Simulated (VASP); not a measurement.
# Ta (I4/mmm) in VASP: single point with PBEsol

Aim: the single point of Ta with PBEsol.

Everything below comes from runs of VASP 6.6.1. Logs are shortened: lines on timing, memory, paths and dates and some standing lists are left out, and cuts for length are marked.

## (1) The cell of the first run

Symmetry: I4/mmm, No. 139, tetragonal system. The conventional cell has a = 3.369 Å, b = 3.369 Å, c = 3.174 Å, α = 90.00°, β = 90.00°, γ = 90.00°. Within 3.8 Å of Ta (site symmetry 4/mmm) lie 14 Ta at 2.86 to 3.37 Å.

## (2) Single point, PBEsol

Input file INCAR:

```
PREC = Accurate
ENCUT = 500
EDIFF = 1E-6
ISMEAR = 1
SIGMA = 0.1
LREAL = False
LASPH = True
NELM = 120
ALGO = Normal
ISIF = 2
LWAVE = False
LCHARG = False
GGA = PS
NBANDS = 12
GGA_COMPAT = False
```

Input file KPOINTS:

```
regular mesh
0
Gamma
  15 15 15
```

Input file POSCAR:

```
Ta
1.0
   -1.6843056000      1.6843056000      1.5871587851
    1.6843056000     -1.6843056000      1.5871587851
    1.6843056000      1.6843056000     -1.5871587851
Ta
1
Direct
    0.0000000000      0.0000000000      0.0000000000
```

Potentials or basis: VASP PAW PBE potentials, release 64 (Ta_pv).

Started as:

```
$ cat potpaw_PBE.64/Ta_pv/POTCAR > POTCAR
$ mpirun -np 1 vasp_std > vasp.out
```

OUTCAR:

```text
PREC = Accurate
   ENCUT = 500
   EDIFF = 1E-6
   ISMEAR = 1
   LREAL = False
   LASPH = True
   NELM = 120
   ISIF = 2
   GGA = PS

 ion  position               nearest neighbor table
   1  0.000  0.000  0.000-

  LATTYP: Found a body centered tetragonal cell.
 ALAT       =     3.3686112000
 C/A-ratio  =     0.9423223346

  Lattice vectors:

 A1 = (  -1.6843056000,   1.6843056000,   1.5871587851)
 A2 = (   1.6843056000,  -1.6843056000,   1.5871587851)
 A3 = (   1.6843056000,   1.6843056000,  -1.5871587851)

Analysis of symmetry for initial positions (statically):
=====================================================================
 Subroutine PRICEL returns:
 Original cell was already a primitive cell.

 Routine SETGRP: Setting up the symmetry group for a
 body centered tetragonal supercell.

 Subroutine GETGRP returns: Found 16 space group operations
 (whereof 16 operations were pure point group operations)
 out of a pool of 16 trial point group operations.

The static configuration has the point symmetry D_4h.

Analysis of symmetry for dynamics (positions and initial velocities):
=====================================================================
 Subroutine PRICEL returns:
 Original cell was already a primitive cell.

 Routine SETGRP: Setting up the symmetry group for a
 body centered tetragonal supercell.

 Subroutine GETGRP returns: Found 16 space group operations
 (whereof 16 operations were pure point group operations)
 out of a pool of 16 trial point group operations.

The dynamic configuration has the point symmetry D_4h.

 Subroutine INISYM returns: Found 16 space group operations
 (whereof 16 operations are pure point group operations),
 and found     1 'primitive' translations

----------------------------------------------------------------------------------------

                                     Primitive cell

  volume of cell :      18.0104

  direct lattice vectors                    reciprocal lattice vectors
    -1.684305600  1.684305600  1.587158785     0.000000000  0.296858242  0.315028342
     1.684305600 -1.684305600  1.587158785     0.296858242  0.000000000  0.315028342
     1.684305600  1.684305600 -1.587158785     0.296858242  0.296858242  0.000000000

  length of vectors
     2.862314399  2.862314399  2.862314399     0.432859876  0.432859876  0.419820952

  position of ions in fractional coordinates (direct lattice)
     0.000000000  0.000000000  0.000000000

  ion indices of the primitive-cell ions
   primitive index   ion index
                 1           1

----------------------------------------------------------------------------------------

 KPOINTS: regular mesh

Automatic generation of k-mesh.
 Grid dimensions read from file:
 generate k-points for:   15   15   15

 Generating k-lattice:

  Cartesian coordinates                     Fractional coordinates (reciprocal lattice)
     0.000000000  0.019790549  0.021001889     0.066666667  0.000000000  0.000000000
     0.019790549  0.000000000  0.021001889     0.000000000  0.066666667  0.000000000
     0.019790549  0.019790549  0.000000000     0.000000000  0.000000000  0.066666667

  Length of vectors
     0.028857325  0.028857325  0.027988063

  Shift w.r.t. Gamma in fractional coordinates (k-lattice)
     0.000000000  0.000000000  0.000000000

 Subroutine IBZKPT returns following result:
 ===========================================

 Found    288 irreducible k-points:

 Following reciprocal coordinates:
            Coordinates               Weight
  0.000000  0.000000  0.000000      1.000000
  0.066667  0.000000 -0.000000      8.000000
  0.133333 -0.000000  0.000000      8.000000
  0.200000  0.000000 -0.000000      8.000000
  0.266667 -0.000000  0.000000      8.000000
  0.333333  0.000000 -0.000000      8.000000
[... 16 lines left out ...]
  0.133333  0.133333  0.000000      8.000000
  0.200000  0.133333  0.000000     16.000000
 [... further k-points ...]
   k-points           NKPTS =    288   k-points in BZ     NKDIM =    288   number of bands    NBANDS=     12
   number of dos      NEDOS =    301   number of ions     NIONS =      1
   total plane-waves  NPLWV =  13824
   dimension x,y,z NGX =    24 NGY =   24 NGZ =   24
   dimension x,y,z NGXF=    48 NGYF=   48 NGZF=   48
   ions per type =               1
   NGX,Y,Z   is equivalent  to a cutoff of  13.94, 13.94, 13.94 a.u.
   NGXF,Y,Z  is equivalent  to a cutoff of  27.88, 27.88, 27.88 a.u.
 SYSTEM =  unknown system
   PREC   = accura    normal or accurate (medium, high low for compatibility)
   ISTART =      0    job   : 0-new  1-cont  2-samecut
   ICHARG =      2    charge: 1-file 2-atom 10-const
   ISPIN  =      1    spin polarized calculation?
   LNONCOLLINEAR =      F non collinear calculations
   LSORBIT =      F    spin-orbit coupling
   LASPH  =      T    aspherical Exc in radial PAW
   ENCUT  =  500.0 eV  36.75 Ry    6.06 a.u.   5.22  5.22  5.22*2*pi/ulx,y,z
   NELM   =    120;   NELMIN=  2; NELMDL= -5     # of ELM steps
   EDIFF  = 0.1E-05   stopping-criterion for ELM
   LREAL  =      F    real-space projection
   EDIFFG = 0.1E-04   stopping-criterion for IOM
   NSW    =      0    number of steps for IOM
   IBRION =     -1    ionic relax: 0-MD 1-quasi-New 2-CG
   NFREE  =      0    steps in history (QN), initial steepest desc. (CG)
   ISIF   =      2    stress and relaxation
   ISYM   =      2    0-nonsym 1-usesym 2-fastsym
   POTIM  = 0.5000    time-step for ionic-motion
   TEBEG  =    0.0;   TEEND  =   0.0 temperature during run
   PSTRESS=    0.0 pullay stress
   NELECT =      11.0000    total number of electrons
   NUPDOWN=      -1.0000    fix difference up-down
   EMIN   =  10.00;   EMAX   =-10.00  energy-range for DOS
   EFERMI =   0.00;   METHOD = LEGACY
   ISMEAR =     1;   SIGMA  =   0.10  broadening in eV -4-tet -1-fermi 0-gaus
   EFERMI_NEDOS =   21; number of points for ismear=-14 and -15
   IALGO  =     38    algorithm
   IMIX   =      4    mixing-type and parameters
     AMIX     =   0.40;   BMIX     =  1.00
     AMIX_MAG =   1.60;   BMIX_MAG =  1.00
  volume/ion in A,a.u.               =      18.01       121.54
  Fermi-wavevector in a.u.,A,eV,Ry     =   1.388988  2.624806 26.249534  1.929286
  Thomas-Fermi vector in A             =   2.513061
   LORBIT       =      0    0 simple, 1 ext, 2 COOP (PROOUT), +10 PAW based schemes
   GGA     = PS    functional components
   LHFCALC =     F    Hartree Fock is set to
   AEXX    =    0.0000 exact exchange contribution
   IVDW    =     0    specifies the selected vdW correction
   LEPSILON=     F    determine dielectric tensor
   LRPA    =     F    only Hartree local field effects (RPA)
 non-spin polarized calculation
 Methfessel and Paxton  Order N= 1 SIGMA  =   0.10
  energy-cutoff  :      500.00
  volume of cell :       18.01
 maximum number of plane-waves:       474
 NGX is ok and might be reduce to    24

 number of electron      11.0000000 magnetization

 Free energy of the ion-electron system (eV)
  ---------------------------------------------------
  ext. energy  EPLUGINS =         0.00000000
  ---------------------------------------------------
  free energy    TOTEN  =       -12.53066742 eV

  energy without entropy =      -12.53012454  energy(sigma->0) =      -12.53048646

 E-fermi :   5.3187     XC(G=0): -12.7276

 val. band max:        5.3087838386   @ k =   0.3333   0.2000  -0.0000
 cond. band min:       5.3209955224   @ k =   0.4000   0.2000   0.0667
 fundamental gap:      0.0122116838
 Fermi energy:         5.3187333254

 k-point     1 :       0.0000    0.0000    0.0000
  band No.  band energies     occupation
      1     -27.7060      2.00000
      2     -27.7060      2.00000
      3     -27.6875      2.00000
      4      -2.6078      2.00000
      5       5.5595     -0.00347
      6       6.3391     -0.00000
      7       6.3391     -0.00000
      8       8.7393      0.00000
      9       9.8148      0.00000
     10      19.9871      0.00000
     11      20.0310      0.00000
     12      20.0310      0.00000

 k-point     2 :       0.0667    0.0000   -0.0000
  band No.  band energies     occupation
      1     -27.7533      2.00000
      2     -27.7237      2.00000
      3     -27.6974      2.00000
      4      -2.4040      2.00000
      5       5.5731     -0.00190
      6       6.2815     -0.00000
      7       6.3803     -0.00000
      8       8.7199      0.00000
      9       9.6435      0.00000
     10      19.9867      0.00000
     11      20.3941      0.00000
     12      20.3974      0.00000

 k-point     3 :       0.1333   -0.0000    0.0000
  band No.  band energies     occupation
      1     -27.9069      2.00000
      2     -27.7734      2.00000
      3     -27.7029      2.00000
      4      -1.8231      2.00000
      5       5.3698      0.24767
      6       6.0439     -0.00000
      7       6.7905     -0.00000
      8       8.7030      0.00000
      9       9.3760      0.00000
     10      19.9859      0.00000
     11      21.0324      0.00000
     12      21.4414      0.00000
[... 286 lines left out ...]
 k-point    23 :       0.1333    0.1333    0.0000
  band No.  band energies     occupation
      1     -28.2395      2.00000
      2     -27.8447      2.00000
      3     -27.7702      2.00000
      4      -0.4371      2.00000
      5       4.8478      2.00000
      6       5.1555      2.04317
      7       8.2602      0.00000
      8       8.5406      0.00000
      9       9.6985      0.00000
     10      19.9824      0.00000
     11      21.8897      0.00000
     12      22.4344      0.00000

 k-point    24 :       0.2000    0.1333    0.0000
  band No.  band energies     occupation
      1     -28.4373      2.00000
      2     -27.9331      2.00000
      3     -27.7896      2.00000
      4       0.4825      2.00000
      5       4.4786      2.00000
      6       4.7649      2.00000
      7       8.4985      0.00000
      8       9.5237      0.00000
      9      10.2091      0.00000
     10      19.9702      0.00000
     11      20.9302      0.00000
     12      21.6516      0.00000

 [... further k-points ...]

------------------------ aborting loop because EDIFF is reached ----------------------------------------

  FORCE on cell =-STRESS in cart. coord.  units (eV):
  Direction    XX          YY          ZZ          XY          YZ          ZX
  --------------------------------------------------------------------------------------
  -------------------------------------------------------------------------------------
  Total       -0.6539747     -0.6539747      0.0840052      0.0000000     -0.0000000      0.0000000
  in kB      -58.1767387    -58.1767387      7.4729907      0.0000000     -0.0000000      0.0000000
  external PRESSURE =     -36.2934956 kB  Pullay stress =       0.0000000 kB

 VOLUME and BASIS-vectors are now :
 -----------------------------------------------------------------------------
  energy-cutoff  :      500.00
  volume of cell :       18.01
      direct lattice vectors                 reciprocal lattice vectors
    -1.684305600  1.684305600  1.587158785     0.000000000  0.296858242  0.315028342
     1.684305600 -1.684305600  1.587158785     0.296858242  0.000000000  0.315028342
     1.684305600  1.684305600 -1.587158785     0.296858242  0.296858242  0.000000000

 POSITION                                       TOTAL-FORCE (eV/Angst)
 -----------------------------------------------------------------------------------
      0.00000      0.00000      0.00000        -0.000000      0.000000      0.000000
 -----------------------------------------------------------------------------------
    total drift:                                0.000000      0.000000     -0.000000

  FREE ENERGIE OF THE ION-ELECTRON SYSTEM (eV)
  ---------------------------------------------------
  free  energy   TOTEN  =       -12.5306674228 eV

  energy  without entropy=      -12.5301245381  energy(sigma->0) =      -12.53048646
```

Run time: 34 s. Hardware: 1 thread of Intel Xeon 8481C, shared host; peak memory 0.18 GiB.

What came out:

```
Free energy            : -12.5307 eV
Pressure               : -3.6 GPa
Band gap on the k mesh : zero (an odd number of electrons rules out a gap without spin polarisation)
```

Caveat: the stress differs along the axes, from -6 to 1 GPa; the PAW data sets were made with another functional, which shifts forces and pressure a little; spin-orbit coupling is left out, which moves the levels of the heavy elements.
